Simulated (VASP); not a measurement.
Input of a VASP 6.6.1 run:

The input POSCAR:

```
CsPbCl3
1.0
    5.6758069162      0.0000000000      0.0000000000
    0.0000000000      5.6758069162      0.0000000000
    0.0000000000      0.0000000000      5.5622907778
Cs Pb Cl
1 1 3
Direct
    0.0000000000      0.0000000000      0.0000000000
    0.5000000000      0.5000000000      0.5000000000
    0.0000000000      0.5000000000      0.5000000000
    0.5000000000      0.0000000000      0.5000000000
    0.5000000000      0.5000000000      0.0000000000
```

The input INCAR.step1:

```
  PREC = Accurate
  ENCUT = 520
  ISMEAR = 0
  SIGMA = 0.02
  LREAL = F
  LASPH = T
  NELM = 80
  NBANDS = 30
  GGA = PE
  ALGO = Normal
  EDIFF = 1E-4
  LWAVE = T
  LCHARG = F
```

INCAR.step2

```
  PREC = Accurate
  ENCUT = 520
  EDIFF = 1E-6
  ISMEAR = 0
  SIGMA = 0.02
  LREAL = F
  LASPH = T
  NELM = 80
  ALGO = Normal
  ISIF = 2
  LWAVE = F
  LCHARG = T
  METAGGA = R2SCAN
  LMIXTAU = T
  LELF = T
  LVHAR = T
  NBANDS = 30
  ISTART = 1
```

File KPOINTS:

```
regular mesh
0
Gamma
  6 6 6
```

Potentials or basis: VASP PAW PBE potentials, release 64 (Cs_sv, Pb_d, Cl).

Command:

```sh
$ cat potpaw_PBE.64/Cs_sv/POTCAR potpaw_PBE.64/Pb_d/POTCAR potpaw_PBE.64/Cl/POTCAR > POTCAR
$ cp INCAR.step1 INCAR
$ mpirun -np 1 vasp_std > vasp.out
$ cp INCAR.step2 INCAR
$ mpirun -np 1 vasp_std > vasp.out
```

Q: What does it give for the pressure?

A: 0.5 GPa.

Q: What does it give for the band gap on the k mesh?

A: 2.33 eV.

Stress tensor (GPa, compression positive):
```
0.11 0.00 0.00
0.00 0.11 0.00
0.00 0.00 1.23
```

Caveat: the cell differs from its parent crystal (strain along c alone, the other axes held: -2.0 %); the PAW data sets were made with another functional, which shifts forces and pressure a little; spin-orbit coupling is left out, which moves the levels of the heavy elements. A k mesh can miss the band edges.

The r2SCAN single point behind this (5 atoms in its input) took 5.8 min (wall time) on one MPI rank of Intel Xeon Platinum 8488C (Sapphire Rapids). The host was shared with other jobs, which can slow a run.
